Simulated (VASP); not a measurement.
# ZrS (Fm-3m) in VASP: a series of runs, part 2 of 2

VASP 6.6.1. The steps go on from the part before.

**4. Vibrations by perturbation theory, PBEsol**

The input, INCAR:

```
ALGO     = Normal         # electronic algorithm
EDIFF    = 1E-8           # SCF threshold, eV
ENCUT    = 520            # plane-wave cutoff, eV
GGA      = PS             # functional
IBRION   = 8              # ionic algorithm
ISIF     = 2              # what is computed and relaxed
ISMEAR   = -1             # smearing method
LASPH    = T              # aspherical terms in the spheres
LCHARG   = F              # write CHGCAR
LREAL    = F              # projectors in reciprocal space
LWAVE    = F              # write WAVECAR
NBANDS   = 16             # bands
NELM     = 60             # most SCF steps
NSW      = 1              # ionic steps
PREC     = Accurate       # precision mode
SIGMA    = 0.15           # smearing width, eV
```

The input, KPOINTS:

```
k-points
0
Gamma
  14 14 14
```

The input, POSCAR:

```
ZrS
1.0
    0.0000000000      2.5845856146      2.5845856146
    2.5845856146      0.0000000000      2.5845856146
    2.5845856146      2.5845856146      0.0000000000
Zr S
1 1
Direct
    0.0000000000      0.0000000000      0.0000000000
    0.5000000000      0.5000000000      0.5000000000
```

Potentials or basis: VASP PAW PBE potentials, release 64 (Zr_sv, S).

The run is started by

```bash
> cat potpaw_PBE.64/Zr_sv/POTCAR potpaw_PBE.64/S/POTCAR > POTCAR
> mpirun -np 1 vasp_std > vasp.out
```

OUTCAR:

```text
EDIFF = 1E-8
   ENCUT = 520
   GGA = PS
   IBRION = 8
   ISIF = 2
   ISMEAR = -1
   LASPH = T
   LREAL = F
   NELM = 60
   NSW = 1
   PREC = Accurate

 ion  position               nearest neighbor table
   1  0.000  0.000  0.000-   2 2.58   2 2.58   2 2.58   2 2.58   2 2.58   2 2.58
   2  0.500  0.500  0.500-   1 2.58   1 2.58   1 2.58   1 2.58   1 2.58   1 2.58

  LATTYP: Found a face centered cubic cell.
 ALAT       =     5.1691712292

  Lattice vectors:

 A1 = (   0.0000000000,   2.5845856146,   2.5845856146)
 A2 = (   2.5845856146,   0.0000000000,   2.5845856146)
 A3 = (   2.5845856146,   2.5845856146,   0.0000000000)

Analysis of symmetry for initial positions (statically):
=====================================================================
 Subroutine PRICEL returns:
 Original cell was already a primitive cell.

 Routine SETGRP: Setting up the symmetry group for a
 face centered cubic supercell.

 Subroutine GETGRP returns: Found 48 space group operations
[... 682 lines left out ...]
 INTERNAL STRAIN TENSOR  FOR ION    2  DIRECTION 1   (eV/Angst):
 -----------------------------------------------------------------------------
     0.04850 -0.00000 -0.00000
     0.00000 -0.02397  0.00000
    -0.00000  0.00000 -0.02397

 INTERNAL STRAIN TENSOR FOR ION    2 for displacements in x,y,z  (eV/Angst):
          X           Y           Z          XY          YZ          ZX
  --------------------------------------------------------------------------------
  x     0.00000     0.00000     0.00000     0.00000     0.00000     0.00000
  y     0.00000     0.00000     0.00000     0.00000     0.00000     0.00000
  z     0.00000     0.00000     0.00000     0.00000     0.00000     0.00000

 SECOND DERIVATIVES (NOT SYMMETRIZED)
 ------------------------------------
               1X          1Y          1Z          2X          2Y          2Z
  1X    -6.019565    0.000000    0.000000    6.019565    0.000000    0.000000
  1Y     0.000000   -6.019565    0.000000    0.000000    6.019565    0.000000
  1Z     0.000000    0.000000   -6.019565    0.000000    0.000000    6.019565
  2X     6.017977    0.000000    0.000000   -6.017977    0.000000    0.000000
  2Y     0.000000    6.017977    0.000000    0.000000   -6.017977    0.000000
  2Z     0.000000    0.000000    6.017977    0.000000    0.000000   -6.017977

 Eigenvectors and eigenvalues of the dynamical matrix
 ----------------------------------------------------

   1 f  =    7.873682 THz    49.471804 2PiTHz  262.637765 cm-1    32.562918 meV
             X         Y         Z           dx          dy          dz
      0.000000  0.000000  0.000000    -0.508994   -0.032518   -0.002027
      2.584586  2.584586  2.584586     0.858396    0.054840    0.003419
[... 21 lines left out ...]
   6 f/i=    0.000455 THz     0.002862 2PiTHz    0.015193 cm-1     0.001884 meV
             X         Y         Z           dx          dy          dz
      0.000000  0.000000  0.000000    -0.825452    0.240641    0.024172
      2.584586  2.584586  2.584586    -0.489460    0.142690    0.014333

--------------------------------------------------------------------------------------------------------

 ELASTIC MODULI CONTR FROM IONIC RELAXATION (kBar)
 Direction    XX          YY          ZZ          XY          YZ          ZX
 --------------------------------------------------------------------------------
 XX           0.0000      0.0000      0.0000      0.0000      0.0000      0.0000
 YY           0.0000      0.0000      0.0000      0.0000      0.0000      0.0000
 ZZ           0.0000      0.0000      0.0000      0.0000      0.0000      0.0000
 XY           0.0000      0.0000      0.0000      0.0000      0.0000      0.0000
 YZ           0.0000      0.0000      0.0000      0.0000      0.0000      0.0000
 ZX           0.0000      0.0000      0.0000      0.0000      0.0000      0.0000
 --------------------------------------------------------------------------------
```

OSZICAR:

```text
N       E                     dE             d eps       ncg     rms          rms(c)
DAV:   1     0.120844118242E+03    0.12084E+03   -0.96851E+03  3328   0.110E+03
DAV:   2    -0.123510955299E+02   -0.13320E+03   -0.12836E+03  4336   0.282E+02
DAV:   3    -0.173466987578E+02   -0.49956E+01   -0.49537E+01  5200   0.486E+01
DAV:   4    -0.174440244084E+02   -0.97326E-01   -0.97307E-01  4200   0.605E+00
[... 52 lines left out ...]
RMM:  10    -0.105971663913E+00   -0.21111E-06   -0.78578E-07 17988   0.382E-04    0.264E-05
RMM:  11    -0.105971608832E+00    0.55080E-07    0.92392E-07 18541   0.174E-04    0.130E-05
RMM:  12    -0.105971583546E+00    0.25287E-07    0.12450E-07 18305   0.871E-05    0.268E-06
RMM:  13    -0.105971575002E+00    0.85442E-08    0.10415E-07 17893   0.462E-05    0.521E-06
RMM:  14    -0.105971579271E+00   -0.42697E-08    0.29639E-08 16600   0.285E-05    0.153E-06
 Linear response finished
```

stdout:

```text
POSCAR found type information on POSCAR ZrS
 POSCAR found :  2 types and       2 ions
 scaLAPACK will be used
 -----------------------------------------------------------------------------
|                                                                             |
|                                                                             |
|     You enforced a specific xc type in the INCAR file but a different       |
|     I HOPE YOU KNOW WHAT YOU ARE DOING!                                     |
|                                                                             |
 -----------------------------------------------------------------------------

 LDA part: xc-table for (Slater+PW92), standard interpolation
 POSCAR, INCAR and KPOINTS ok, starting setup
 FFT: planning ... GRIDC
 FFT: planning ... GRID_SOFT
 FFT: planning ... GRID
 WAVECAR not read
 entering main loop
 Linear response reoptimize wavefunctions to high precision
 Linear response DOF=           2
 Linear response progress:
 first order change of Fermi-energy  -0.22151E-03
 force on displaced ion       1 direction 1 :  -6.020   0.000   0.000
 Linear response progress:
 first order change of Fermi-energy   0.41659E-03
 force on displaced ion       2 direction 1 :  -6.018   0.000   0.000
 Linear response finished
```

Wall time 10 min (1 thread of Intel Xeon Platinum 8259CL at 2.50GHz (Skylake/Cascade Lake), shared host); peak memory 0.42 GiB.

What came out:

| Quantity | Value |
| --- | --- |
| Highest phonon frequency at Γ, LO-TO splitting left out | 263 cm⁻¹ |

Phonon frequencies in cm⁻¹ (negative: imaginary):
```tsv
q point	frequencies
(0.000, 0.000, 0.000)	0 0 0 263 263 263
```

Caveat: the PAW data sets were made with another functional, which shifts forces and pressure a little.

**5. Elastic constants, PBEsol**

This run uses another cell than the first one, of 15.19 Å³/atom, 0.881 times its volume.

The input, INCAR:

```
PREC = Accurate
ENCUT = 600
EDIFF = 1E-8
ISMEAR = -1
SIGMA = 0.15
LREAL = False
LASPH = True
NELM = 80
ALGO = Normal
ISIF = 3
LWAVE = False
LCHARG = False
GGA = PS
NBANDS = 16
IBRION = 6
NFREE = 2
POTIM = 0.015
NSW = 1
```

The input, KPOINTS:

```
regular mesh
0
Gamma
  14 14 14
```

The input, POSCAR:

```
ZrS
1.0
    0.0000000000      2.4763919402      2.4763919402
    2.4763919402      0.0000000000      2.4763919402
    2.4763919402      2.4763919402      0.0000000000
Zr S
1 1
Direct
    0.0000000000      0.0000000000      0.0000000000
    0.5000000000      0.5000000000      0.5000000000
```

Potentials or basis: VASP PAW PBE potentials, release 64 (Zr_sv, S).

The run is started by

```bash
> cat potpaw_PBE.64/Zr_sv/POTCAR potpaw_PBE.64/S/POTCAR > POTCAR
> mpirun -np 1 vasp_std > vasp.out
```

OUTCAR:

```text
PREC = Accurate
   ENCUT = 600
   EDIFF = 1E-8
   ISMEAR = -1
   LREAL = False
   LASPH = True
   NELM = 80
   ISIF = 3
   GGA = PS
   IBRION = 6
   NFREE = 2
   POTIM = 0.015
   NSW = 1

 ion  position               nearest neighbor table
   1  0.000  0.000  0.000-   2 2.48   2 2.48   2 2.48   2 2.48   2 2.48   2 2.48
[... 906 lines left out ...]
      0.000000  0.000000  0.000000    -0.510016    0.000000    0.000000
      2.476392  2.476392  2.476392     0.860165    0.000000    0.000000
[... 21 lines left out ...]
   6 f/i=    0.000368 THz     0.002310 2PiTHz    0.012261 cm-1     0.001520 meV
             X         Y         Z           dx          dy          dz
      0.000000  0.000000  0.000000    -0.860165    0.000000    0.000000
      2.476392  2.476392  2.476392    -0.510016    0.000000    0.000000

--------------------------------------------------------------------------------------------------------

 ELASTIC MODULI CONTR FROM IONIC RELAXATION (kBar)
 Direction    XX          YY          ZZ          XY          YZ          ZX
 --------------------------------------------------------------------------------
 XX           0.0000      0.0000      0.0000      0.0000      0.0000      0.0000
 YY           0.0000      0.0000      0.0000      0.0000      0.0000      0.0000
 ZZ           0.0000      0.0000      0.0000      0.0000      0.0000      0.0000
 XY           0.0000      0.0000      0.0000      0.0000      0.0000      0.0000
 YZ           0.0000      0.0000      0.0000      0.0000      0.0000      0.0000
 ZX           0.0000      0.0000      0.0000      0.0000      0.0000      0.0000
 --------------------------------------------------------------------------------

 TOTAL ELASTIC MODULI (kBar)
 Direction    XX          YY          ZZ          XY          YZ          ZX
 --------------------------------------------------------------------------------
 XX        5874.8568    447.6859    447.6859      0.0000      0.0000      0.0000
 YY         447.6859   5874.8568    447.6859     -0.0000      0.0000      0.0000
 ZZ         447.6859    447.6859   5874.8568      0.0000     -0.0000     -0.0000
 XY           0.0000     -0.0000      0.0000    277.1866      0.0000     -0.0000
 YZ           0.0000      0.0000     -0.0000      0.0000    277.1866     -0.0000
 ZX           0.0000      0.0000     -0.0000     -0.0000     -0.0000    277.1866
 --------------------------------------------------------------------------------
```

OSZICAR:

```text
N       E                     dE             d eps       ncg     rms          rms(c)
DAV:   1     0.135620993965E+03    0.13562E+03   -0.10715E+04  3328   0.126E+03
DAV:   2    -0.114169315960E+02   -0.14704E+03   -0.14167E+03  4320   0.307E+02
DAV:   3    -0.169730727732E+02   -0.55561E+01   -0.55147E+01  5032   0.528E+01
[... 202 lines left out ...]
DAV:   4    -0.162592290576E+02    0.98093E-05   -0.99352E-05 10424   0.587E-02    0.205E-02
DAV:   5    -0.162592271189E+02    0.19387E-05   -0.45341E-06  9360   0.167E-02    0.104E-02
DAV:   6    -0.162592269576E+02    0.16130E-06   -0.83774E-07 10840   0.601E-03    0.172E-03
DAV:   7    -0.162592269465E+02    0.11087E-07   -0.77753E-08 10080   0.186E-03    0.722E-04
DAV:   8    -0.162592269465E+02    0.56161E-10   -0.12421E-08  6992   0.743E-04
  17 F= -.16259227E+02 E0= -.16218519E+02  d E =-.814163E-01
```

It took 41 min on 1 thread of Intel Xeon 6975P-C, shared host; peak memory 0.77 GiB.

What came out:

- Elastic constants C11, C12, C44: 613, 70, 28 GPa
- Voigt bulk modulus: 251 GPa
- Highest phonon frequency at Γ, LO-TO splitting left out: 357 cm⁻¹

Phonon frequencies in cm⁻¹ (negative: imaginary):
```csv
q point,frequencies
"(0.000, 0.000, 0.000)",0 0 0 357 357 357
```

Elastic tensor in Voigt notation (GPa, in the Cartesian axes of the cell as first typed):
```
613  70  70   0   0   0
 70 613  70   0   0   0
 70  70 613   0   0   0
  0   0   0  28   0   0
  0   0   0   0  28   0
  0   0   0   0   0  28
```

Clamped-ion elastic tensor (GPa):
```
613  70  70   0   0   0
 70 613  70   0   0   0
 70  70 613   0   0   0
  0   0   0  28   0   0
  0   0   0   0  28   0
  0   0   0   0   0  28
```

Note on the elastic constants: the cell is under a pressure of 25.3 GPa, the mean of the first three numbers on OUTCAR's first "in kB" line. By the convention of its IBRION = 6 tables, VASP leaves the pressure out of the nine constants of the upper-left block (C11, C12, …, C33). The slopes of stress against strain, which give the moduli and decide stability, include it. So 25.3 GPa was added to those nine, and the others, such as C44, are unchanged. That makes C11 613 GPa in place of 587, and the Voigt bulk modulus 251 GPa in place of 226. The table in the OUTCAR excerpt is as VASP printed it.

Caveat: the cell is under stress, which shifts elastic constants; the PAW data sets were made with another functional, which shifts forces and pressure a little.
